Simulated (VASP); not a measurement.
# AlCo (rocksalt type) (Fm-3m) in VASP: notebook

The runs below take AlCo (rocksalt type) through single point, relaxation of cell and atoms, with r2SCAN.

Everything below comes from runs of VASP 6.6.1. Logs are shortened: lines on timing, memory, paths and dates and some standing lists are left out, and cuts for length are marked.

### 1 The cell of the first run

It takes space group Fm-3m (No. 225, cubic). The conventional cell has a = 4.736 Å, b = 4.736 Å, c = 4.736 Å, α = 90.00°, β = 90.00°, γ = 90.00°. Within 3.1 Å of Co (site symmetry m-3m) lie 6 Al at 2.37 Å. Within 3.1 Å of Al (site symmetry m-3m) lie 6 Co at 2.37 Å.

### 2 Single point, r2SCAN (13.28 Å³/atom)

Input file POSCAR:

```
AlCo
1.0
    0.0000000000      2.3681885747      2.3681885747
    2.3681885747      0.0000000000      2.3681885747
    2.3681885747      2.3681885747      0.0000000000
Co Al
1 1
Direct
    0.0000000000      0.0000000000      0.0000000000
    0.5000000000      0.5000000000      0.5000000000
```

Input file INCAR.step1:

```
ALGO = Normal
EDIFF = 1E-4
ENCUT = 520
GGA = PE
ISMEAR = -1
LASPH = True
LCHARG = False
LREAL = False
LWAVE = True
NBANDS = 13
NELM = 60
PREC = Accurate
SIGMA = 0.08
```

Input file INCAR.step2:

```
ALGO = Normal
EDIFF = 1E-6
ENCUT = 520
ISIF = 2
ISMEAR = -1
ISTART = 1
LASPH = True
LCHARG = True
LELF = True
LMIXTAU = True
LREAL = False
LVHAR = True
LWAVE = False
METAGGA = R2SCAN
NBANDS = 13
NELM = 60
PREC = Accurate
SIGMA = 0.08
```

Input file KPOINTS:

```
k-points
0
Gamma
  15 15 15
```

Potentials or basis: VASP PAW PBE potentials, release 64 (Co, Al).

The run is started by

```sh
$ cat potpaw_PBE.64/Co/POTCAR potpaw_PBE.64/Al/POTCAR > POTCAR
$ cp INCAR.step1 INCAR
$ mpirun -np 1 vasp_std > vasp.out
$ cp INCAR.step2 INCAR
$ mpirun -np 1 vasp_std > vasp.out
```

OUTCAR:

```text
EDIFF = 1E-6
   ENCUT = 520
   ISIF = 2
   ISMEAR = -1
   ISTART = 1
   LASPH = True
   LREAL = False
   METAGGA = R2SCAN
   NELM = 60
   PREC = Accurate

 ion  position               nearest neighbor table
   1  0.000  0.000  0.000-   2 2.37   2 2.37   2 2.37   2 2.37   2 2.37   2 2.37
   2  0.500  0.500  0.500-   1 2.37   1 2.37   1 2.37   1 2.37   1 2.37   1 2.37

  LATTYP: Found a face centered cubic cell.
 ALAT       =     4.7363771494

  Lattice vectors:

 A1 = (   0.0000000000,   2.3681885747,   2.3681885747)
 A2 = (   2.3681885747,   0.0000000000,   2.3681885747)
 A3 = (   2.3681885747,   2.3681885747,   0.0000000000)

Analysis of symmetry for initial positions (statically):
=====================================================================
 Subroutine PRICEL returns:
 Original cell was already a primitive cell.

 Routine SETGRP: Setting up the symmetry group for a
 face centered cubic supercell.

 Subroutine GETGRP returns: Found 48 space group operations
 (whereof 48 operations were pure point group operations)
 out of a pool of 48 trial point group operations.

The static configuration has the point symmetry O_h .

Analysis of symmetry for dynamics (positions and initial velocities):
=====================================================================
 Subroutine PRICEL returns:
 Original cell was already a primitive cell.

 Routine SETGRP: Setting up the symmetry group for a
 face centered cubic supercell.

 Subroutine GETGRP returns: Found 48 space group operations
 (whereof 48 operations were pure point group operations)
 out of a pool of 48 trial point group operations.

The dynamic configuration has the point symmetry O_h .

 Subroutine INISYM returns: Found 48 space group operations
 (whereof 48 operations are pure point group operations),
 and found     1 'primitive' translations

----------------------------------------------------------------------------------------

                                     Primitive cell

  volume of cell :      26.5631

  direct lattice vectors                    reciprocal lattice vectors
     0.000000000  2.368188575  2.368188575    -0.211131835  0.211131835  0.211131835
     2.368188575  0.000000000  2.368188575     0.211131835 -0.211131835  0.211131835
     2.368188575  2.368188575  0.000000000     0.211131835  0.211131835 -0.211131835

  length of vectors
     3.349124401  3.349124401  3.349124401     0.365691066  0.365691066  0.365691066

  position of ions in fractional coordinates (direct lattice)
     0.000000000  0.000000000  0.000000000
     0.500000000  0.500000000  0.500000000

  ion indices of the primitive-cell ions
   primitive index   ion index
                 1           1
                 2           2

----------------------------------------------------------------------------------------

 KPOINTS: k-points

Automatic generation of k-mesh.
 Grid dimensions read from file:
 generate k-points for:   15   15   15

 Generating k-lattice:

  Cartesian coordinates                     Fractional coordinates (reciprocal lattice)
    -0.014075456  0.014075456  0.014075456     0.066666667  0.000000000  0.000000000
     0.014075456 -0.014075456  0.014075456     0.000000000  0.066666667  0.000000000
     0.014075456  0.014075456 -0.014075456     0.000000000  0.000000000  0.066666667

  Length of vectors
     0.024379404  0.024379404  0.024379404

  Shift w.r.t. Gamma in fractional coordinates (k-lattice)
     0.000000000  0.000000000  0.000000000

 Subroutine IBZKPT returns following result:
 ===========================================

 Found    120 irreducible k-points:

 Following reciprocal coordinates:
            Coordinates               Weight
  0.000000  0.000000  0.000000      1.000000
  0.066667  0.000000  0.000000      8.000000
  0.133333  0.000000  0.000000      8.000000
  0.200000  0.000000  0.000000      8.000000
  0.266667  0.000000  0.000000      8.000000
  0.333333  0.000000  0.000000      8.000000
[... 16 lines left out ...]
  0.133333  0.133333  0.000000      6.000000
  0.200000  0.133333  0.000000     24.000000
 [... further k-points ...]
   k-points           NKPTS =    120   k-points in BZ     NKDIM =    120   number of bands    NBANDS=     13
   number of dos      NEDOS =    301   number of ions     NIONS =      2
   total plane-waves  NPLWV =  21952
   dimension x,y,z NGX =    28 NGY =   28 NGZ =   28
   dimension x,y,z NGXF=    56 NGYF=   56 NGZF=   56
   ions per type =               1   1
   NGX,Y,Z   is equivalent  to a cutoff of  13.90, 13.90, 13.90 a.u.
   NGXF,Y,Z  is equivalent  to a cutoff of  27.80, 27.80, 27.80 a.u.
 SYSTEM =  unknown system
   PREC   = accura    normal or accurate (medium, high low for compatibility)
   ISTART =      1    job   : 0-new  1-cont  2-samecut
   ICHARG =      0    charge: 1-file 2-atom 10-const
   ISPIN  =      1    spin polarized calculation?
   LNONCOLLINEAR =      F non collinear calculations
   LSORBIT =      F    spin-orbit coupling
   LASPH  =      T    aspherical Exc in radial PAW
   ENCUT  =  520.0 eV  38.22 Ry    6.18 a.u.   6.23  6.23  6.23*2*pi/ulx,y,z
   NELM   =     60;   NELMIN=  2; NELMDL=  0     # of ELM steps
   EDIFF  = 0.1E-05   stopping-criterion for ELM
   LREAL  =      F    real-space projection
   EDIFFG = 0.1E-04   stopping-criterion for IOM
   NSW    =      0    number of steps for IOM
   IBRION =     -1    ionic relax: 0-MD 1-quasi-New 2-CG
   NFREE  =      0    steps in history (QN), initial steepest desc. (CG)
   ISIF   =      2    stress and relaxation
   ISYM   =      2    0-nonsym 1-usesym 2-fastsym
   POTIM  = 0.5000    time-step for ionic-motion
   TEBEG  =    0.0;   TEEND  =   0.0 temperature during run
   PSTRESS=    0.0 pullay stress
   NELECT =      12.0000    total number of electrons
   NUPDOWN=      -1.0000    fix difference up-down
   EMIN   =  10.00;   EMAX   =-10.00  energy-range for DOS
   EFERMI =   0.00;   METHOD = LEGACY
   ISMEAR =    -1;   SIGMA  =   0.08  broadening in eV -4-tet -1-fermi 0-gaus
   EFERMI_NEDOS =   21; number of points for ismear=-14 and -15
   IALGO  =     38    algorithm
   IMIX   =      4    mixing-type and parameters
     AMIX     =   0.40;   BMIX     =  1.00
     AMIX_MAG =   1.60;   BMIX_MAG =  1.00
  volume/ion in A,a.u.               =      13.28        89.63
  Fermi-wavevector in a.u.,A,eV,Ry     =   1.256152  2.373784 21.468886  1.577919
  Thomas-Fermi vector in A             =   2.389874
   LORBIT       =      0    0 simple, 1 ext, 2 COOP (PROOUT), +10 PAW based schemes
   METAGGA = R2SCAN    functional components
   LHFCALC =     F    Hartree Fock is set to
   AEXX    =    0.0000 exact exchange contribution
   IVDW    =     0    specifies the selected vdW correction
   LEPSILON=     F    determine dielectric tensor
   LRPA    =     F    only Hartree local field effects (RPA)
 non-spin polarized calculation
  energy-cutoff  :      520.00
  volume of cell :       26.56
 maximum number of plane-waves:       728
 NGX is ok and might be reduce to    28
   NGX = 13   NGY = 13   NGZ = 13

 number of electron      12.0000001 magnetization

 Free energy of the ion-electron system (eV)
  ---------------------------------------------------
  ext. energy  EPLUGINS =         0.00000000
  ---------------------------------------------------
  free energy    TOTEN  =       -19.11558817 eV

  energy without entropy =      -19.08440503  energy(sigma->0) =      -19.09999660

 E-fermi :   8.6191     XC(G=0): -12.4290

 val. band max:        8.6185647729   @ k =  -0.3333   0.4667   0.2000
 cond. band min:       8.6265298662   @ k =  -0.4000   0.4000   0.0000
 fundamental gap:      0.0079650933
 Fermi energy:         8.6190590067

 k-point     1 :       0.0000    0.0000    0.0000
  band No.  band energies     occupation
      1      -1.9279      2.00000
      2       7.0536      2.00000
      3       7.0536      2.00000
      4       7.0536      2.00000
      5       7.2032      2.00000
      6       7.2032      2.00000
      7      16.6367      0.00000
      8      16.6367      0.00000
      9      16.6367      0.00000
     10      20.3971      0.00000
     11      20.3971      0.00000
     12      20.3971      0.00000
     13      21.1251      0.00000

 k-point     2 :       0.0667    0.0000    0.0000
  band No.  band energies     occupation
      1      -1.8313      2.00000
      2       7.0058      2.00000
      3       7.0697      2.00000
      4       7.0697      2.00000
      5       7.1914      2.00000
      6       7.1914      2.00000
      7      15.9382      0.00000
      8      16.5993      0.00000
      9      16.5993      0.00000
     10      19.8344      0.00000
     11      20.5609      0.00000
     12      20.5609      0.00000
     13      22.3187      0.00000

 k-point     3 :       0.1333    0.0000    0.0000
  band No.  band energies     occupation
      1      -1.5430      2.00000
      2       6.8605      2.00000
      3       7.0373      2.00000
      4       7.0373      2.00000
      5       7.2397      2.00000
      6       7.2397      2.00000
      7      14.4135      0.00000
      8      16.5104      0.00000
      9      16.5105      0.00000
     10      19.4795      0.00000
     11      20.9335      0.00000
     12      20.9335      0.00000
     13      22.9034      0.00000
[... 305 lines left out ...]
 k-point    23 :       0.1333    0.1333    0.0000
  band No.  band energies     occupation
      1      -1.4164      2.00000
      2       6.8532      2.00000
      3       6.9442      2.00000
      4       7.1552      2.00000
      5       7.1552      2.00000
      6       7.2731      2.00000
      7      15.1764      0.00000
      8      15.1764      0.00000
      9      16.4102      0.00000
     10      18.2926      0.00000
     11      20.1116      0.00000
     12      21.9728      0.00000
     13      21.9728      0.00000

 k-point    24 :       0.2000    0.1333    0.0000
  band No.  band energies     occupation
      1      -1.0691      2.00000
      2       6.7108      2.00000
      3       6.7975      2.00000
      4       7.1349      2.00000
      5       7.2477      2.00000
      6       7.3798      2.00000
      7      13.9590      0.00000
      8      14.7029      0.00000
      9      16.6546      0.00000
     10      18.2243      0.00000
     11      18.7426      0.00000
     12      22.2827      0.00000
     13      22.5023      0.00000

 [... further k-points ...]

------------------------ aborting loop because EDIFF is reached ----------------------------------------

  FORCE on cell =-STRESS in cart. coord.  units (eV):
  Direction    XX          YY          ZZ          XY          YZ          ZX
  --------------------------------------------------------------------------------------
  -------------------------------------------------------------------------------------
  Total       -0.0269752     -0.0269752     -0.0269752      0.0000000      0.0000000      0.0000000
  in kB       -1.6270314     -1.6270314     -1.6270314      0.0000000      0.0000000      0.0000000
  external PRESSURE =      -1.6270314 kB  Pullay stress =       0.0000000 kB

 VOLUME and BASIS-vectors are now :
 -----------------------------------------------------------------------------
  energy-cutoff  :      520.00
  volume of cell :       26.56
      direct lattice vectors                 reciprocal lattice vectors
     0.000000000  2.368188575  2.368188575    -0.211131835  0.211131835  0.211131835
     2.368188575  0.000000000  2.368188575     0.211131835 -0.211131835  0.211131835
     2.368188575  2.368188575  0.000000000     0.211131835  0.211131835 -0.211131835

 POSITION                                       TOTAL-FORCE (eV/Angst)
 -----------------------------------------------------------------------------------
      0.00000      0.00000      0.00000        -0.000000      0.000000     -0.000000
      2.36819      2.36819      2.36819         0.000000     -0.000000      0.000000
 -----------------------------------------------------------------------------------
    total drift:                               -0.000000     -0.000000      0.000000

  FREE ENERGIE OF THE ION-ELECTRON SYSTEM (eV)
  ---------------------------------------------------
  free  energy   TOTEN  =       -19.1155881725 eV

  energy  without entropy=      -19.0844050277  energy(sigma->0) =      -19.09999660
```

Run time: 4.2 min. Hardware: 1 thread of Intel Xeon 8259CL, shared host; peak memory 0.2 GiB.

What came out:

```
Free energy            : -19.1156 eV
Pressure               : -0.2 GPa
Band gap on the k mesh : zero (bands 6 and 7 overlap by 0.08 eV)
```

Caveat: the PAW data sets were made with another functional, which shifts forces and pressure a little; the run has no spin polarisation.

### 3 Relaxation of cell and atoms, r2SCAN

This run uses another cell than the first one, of 14.06 Å³/atom.

Input file POSCAR:

```
AlCo
1.0
    0.0000000000      2.4137972614      2.4137972614
    2.4137972614      0.0000000000      2.4137972614
    2.4137972614      2.4137972614      0.0000000000
Co Al
1 1
Direct
    0.0000000000      0.0000000000      0.0000000000
    0.5000000000      0.5000000000      0.5000000000
```

Input file INCAR.step1:

```
ALGO = Normal
EDIFF = 1E-4
ENCUT = 600
GGA = PE
ISMEAR = -1
LASPH = T
LCHARG = F
LREAL = F
LWAVE = T
NELM = 100
PREC = Accurate
SIGMA = 0.08
```

Input file INCAR.step2:

```
ALGO = Normal
EDIFF = 1E-6
EDIFFG = -0.005
ENCUT = 600
IBRION = 2
ISIF = 3
ISMEAR = -1
ISTART = 1
LASPH = T
LCHARG = F
LMIXTAU = T
LREAL = F
LWAVE = F
METAGGA = R2SCAN
NELM = 100
NSW = 60
PREC = Accurate
SIGMA = 0.08
```

KPOINTS is that of step 2.

Potentials or basis: VASP PAW PBE potentials, release 64 (Co, Al).

The run is started by

```sh
$ cat potpaw_PBE.64/Co/POTCAR potpaw_PBE.64/Al/POTCAR > POTCAR
$ cp INCAR.step1 INCAR
$ mpirun -np 1 vasp_std > vasp.out
$ cp INCAR.step2 INCAR
$ mpirun -np 1 vasp_std > vasp.out
```

Run time: 9.7 min. Hardware: 1 thread of Intel Xeon 8259CL, shared host; peak memory 0.21 GiB.

The run converged. Its results:

```yaml
Free_energy: -19.1162 eV
Relaxed_volume: 13.25 Å³/atom
Relaxed_cell: a = 3.347 Å, b = 3.347 Å, c = 3.347 Å, α = 60.00°, β = 60.00°, γ = 60.00°
Space_group_after_relaxing_to_0.1_Å: Fm-3m (No. 225)
Energy_gained_by_relaxing: 18.3 meV/atom
Ionic_steps: 3
Pressure_after_relaxing: 0.0 GPa
Band_gap_on_the_k_mesh: zero (bands 6 and 7 overlap by 0.08 eV)
```

Step by step:
```tsv
step	energy change (eV)	largest force (eV/Å)	pressure (GPa)	volume (Å³)
1	0.0000	0.0000	-6.84	28.13
2	-0.0271	0.0000	4.04	25.75
3	-0.0365	0.0000	-0.02	26.51
```

Final structure:
```
Co Al
1.0
     0.00000    2.36661    2.36661
     2.36661    0.00000    2.36661
     2.36661    2.36661    0.00000
Co Al
1 1
Cartesian
  0.0000 0.0000 0.0000
  2.3666 2.3666 2.3666
```

Levels at points of the mesh, in eV from the Fermi level:
| k point | band 2 | band 3 | band 4 | band 5 | band 6 | band 7 | band 8 | band 9 | band 10 |
| --- | --- | --- | --- | --- | --- | --- | --- | --- | --- |
| (0.00, 0.00, 0.00) | -1.57 | -1.57 | -1.57 | -1.42 | -1.42 | 8.03 | 8.03 | 8.03 | 11.79 |

Caveat: the PAW data sets were made with another functional, which shifts forces and pressure a little; the run has no spin polarisation. Spin polarisation is off, so any magnetic state and its effect on volume and gap are missing.
